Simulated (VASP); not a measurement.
Crystal: Zn.

```
Zn
1.0
    -1.56904    1.56904    1.56904
     1.56904   -1.56904    1.56904
     1.56904    1.56904   -1.56904
Zn
1
Direct
  0.00000 0.00000 0.00000
```

This isn't the form of Zn at room conditions, which is hcp.

* Program: VASP 6.6.1
* Task: relaxation of cell and atoms
* Functional: BLYP
* Dispersion: D3(BJ)
* Potentials or basis: VASP PAW PBE potentials, release 64 (Zn)
* Cutoff: 500 eV
* k mesh: 10 × 10 × 10
* Occupations: fermi-dirac, width 0.1 eV
* Spin: no spin polarisation

At the start: pressure -3.3 GPa; volume 15.45 Å³/atom.

Task: Where does the relaxation end?

Result: Over 3 steps the energy falls by 8.7 meV/atom and the volume is 14.64 Å³/atom (-5.2 %); space group Im-3m (No. 229, to 0.1 Å) before and after.

The path:
| step | energy change (eV) | largest force (eV/Å) | pressure (GPa) | volume (Å³) |
| --- | --- | --- | --- | --- |
| 1 | 0.0000 | 0.0000 | -3.28 | 15.45 |
| 2 | -0.0085 | 0.0000 | -0.53 | 14.76 |
| 3 | -0.0087 | 0.0000 | 0.01 | 14.64 |

Final structure:
```xyz
1
Lattice="-1.5412 1.5412 1.5412 1.5412 -1.5412 1.5412 1.5412 1.5412 -1.5412" Properties=species:S:1:pos:R:3 pbc="T T T"
Zn    0.0000    0.0000    0.0000
```

Caveat: the PAW data sets were made with another functional, which shifts forces and pressure a little.

The BLYP+D3(BJ) cell relaxation behind this took 26 s of wall time on one MPI rank of Intel Xeon (Emerald Rapids). The command was `mpirun -np 1 vasp_std > vasp.out`. The host was shared with other jobs, which can slow a run.
